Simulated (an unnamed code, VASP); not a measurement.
H2C3Br in VASP and in the unnamed code

Contents of INCAR:

```
PREC = Accurate ; ENCUT = 520
EDIFF = 1E-8 ; ISMEAR = 0
SIGMA = 0.01 ; LREAL = Auto
LASPH = True ; NELM = 100
ALGO = Normal ; ISIF = 2
LWAVE = False ; LCHARG = False
GGA = PE ; IVDW = 12
LEFG = True ; NBANDS = 60
```

Contents of KPOINTS:

```
Automatic mesh
0
Gamma
  6 4 2
```

Contents of POSCAR:

```
H2C3Br
1.0
    4.0363792282      0.0000000000      0.0260831977
    0.0000000000      5.7052270102      0.0000000000
   -2.1420232150      0.0000000000     14.2563609760
H C Br
8 12 4
Direct
    0.7274173307      0.3721785415      0.5383072753
    0.2725826693      0.8721785415      0.9616927247
    0.2725826693      0.6278214585      0.4616927247
    0.7274173307      0.1278214585      0.0383072753
    1.0002559759      0.8804332008      0.3339190546
   -0.0002559759      0.3804332008      0.1660809454
   -0.0002559759      0.1195667992      0.6660809454
    1.0002559759      0.6195667992      0.8339190546
    0.8468894670      0.2098375878      0.5212813204
    0.1531105330      0.7098375878      0.9787186796
    0.1531105330      0.7901624122      0.4787186796
    0.8468894670      0.2901624122      0.0212813204
    0.8481274053      0.1407287539      0.4286545622
    0.1518725947      0.6407287539      0.0713454378
    0.1518725947      0.8592712461      0.5713454378
    0.8481274053      0.3592712461      0.9286545622
    0.9994275570      0.9326817435      0.4065022009
    0.0005724430      0.4326817435      0.0934977991
    0.0005724430      0.0673182565      0.5934977991
    0.9994275570      0.5673182565      0.9065022009
    0.6384879584      0.3365286538      0.3300133249
    0.3615120416      0.8365286538      0.1699866751
    0.3615120416      0.6634713462      0.6699866751
    0.6384879584      0.1634713462      0.8300133249
```

Input for the unnamed code:

```yaml
crystal:
  lattice:
    - [4.0363792282, 0.0, 0.0260831977]
    - [0.0, 5.7052270102, 0.0]
    - [-2.142023215, 0.0, 14.256360976]
  atoms:
    - { symbol: H, position: [0.7274173307, 0.3721785415, 0.5383072753] }
    - { symbol: H, position: [0.2725826693, 0.8721785415, 0.9616927247] }
    - { symbol: H, position: [0.2725826693, 0.6278214585, 0.4616927247] }
    - { symbol: H, position: [0.7274173307, 0.1278214585, 0.0383072753] }
    - { symbol: H, position: [1.0002559759, 0.8804332008, 0.3339190546] }
    - { symbol: H, position: [-0.0002559759, 0.3804332008, 0.1660809454] }
    - { symbol: H, position: [-0.0002559759, 0.1195667992, 0.6660809454] }
    - { symbol: H, position: [1.0002559759, 0.6195667992, 0.8339190546] }
    - { symbol: C, position: [0.846889467, 0.2098375878, 0.5212813204] }
    - { symbol: C, position: [0.153110533, 0.7098375878, 0.9787186796] }
    - { symbol: C, position: [0.153110533, 0.7901624122, 0.4787186796] }
    - { symbol: C, position: [0.846889467, 0.2901624122, 0.0212813204] }
    - { symbol: C, position: [0.8481274053, 0.1407287539, 0.4286545622] }
    - { symbol: C, position: [0.1518725947, 0.6407287539, 0.0713454378] }
    - { symbol: C, position: [0.1518725947, 0.8592712461, 0.5713454378] }
    - { symbol: C, position: [0.8481274053, 0.3592712461, 0.9286545622] }
    - { symbol: C, position: [0.999427557, 0.9326817435, 0.4065022009] }
    - { symbol: C, position: [0.000572443, 0.4326817435, 0.0934977991] }
    - { symbol: C, position: [0.000572443, 0.0673182565, 0.5934977991] }
    - { symbol: C, position: [0.999427557, 0.5673182565, 0.9065022009] }
    - { symbol: Br, position: [0.6384879584, 0.3365286538, 0.3300133249] }
    - { symbol: Br, position: [0.3615120416, 0.8365286538, 0.1699866751] }
    - { symbol: Br, position: [0.3615120416, 0.6634713462, 0.6699866751] }
    - { symbol: Br, position: [0.6384879584, 0.1634713462, 0.8300133249] }
basis:
  ecutwfc: 420
kpoints:
  mp_grid: { grid: [6, 4, 2] }
hamiltonian:
  xc: pbe
  dispersion: d3bj
scf:
  occupations: { method: fixed }
output:
  forces: true
  stress: true
  eigenvalues: true
  efg: {}
checkpoint:
  read: start.run
  write: ck
  compress: false
  write_wavefunctions: false
  write_every: 100000
```

Alike in both runs: task electric field gradients; functional PBE; dispersion D3(BJ); k mesh 6 × 4 × 2; no spin polarisation.

```csv
,VASP,unnamed code
version,VASP 6.6.1,unnamed code
potentials or method,"VASP PAW PBE potentials, release 64 (H, C, Br)","scalar-relativistic, plane waves, PAW"
plane-wave cutoff (eV),520,420
occupations,"gaussian, width 0.01 eV",fixed
valence electrons in the cell,84,84
```

The unnamed code gave:

```
gap on the k mesh at the Fermi level (eV)                     : 3.76
least direct gap on the mesh (eV)                             : 3.85
pressure (GPa)                                                : 0.0
traceless stress, the component that is largest in VASP (GPa) : 0.01
rms of the force components (eV/Å)                            : 0.000
size of Vzz on the site where it differs most (V/Å²)          : 744.4
```

Question: Estimate VASP's values.

Answer: gap on the k mesh at the Fermi level (eV): 3.76; least direct gap on the mesh (eV): 3.85; pressure (GPa): 0.1; traceless stress, the component that is largest in VASP (GPa): -0.10; rms of the force components (eV/Å): 0.016; size of Vzz on the site where it differs most (V/Å²): 716.4.

Atom by atom the forces differ by 0.015 eV/Å (rms over components).

Run times:

|  | VASP | unnamed code |
| --- | --- | --- |
| wall time | not given | 4.9 s |
| run on | 1 core | 8 threads |
| processor | Intel Xeon 8259CL | Intel Xeon Platinum 8259CL (Skylake/Cascade Lake) |
| launch command | `mpirun -np 1 vasp_std > vasp.out` | `dft run input.yaml --threads 8 --pin off --max-ram 22528MiB --backend cpu --events-out ev --progress --plain --runs-dir out` |

Each time is that of a single run on a shared host, so it is rough. A run may also have computed things that aren't shown. The unnamed code was a development build.
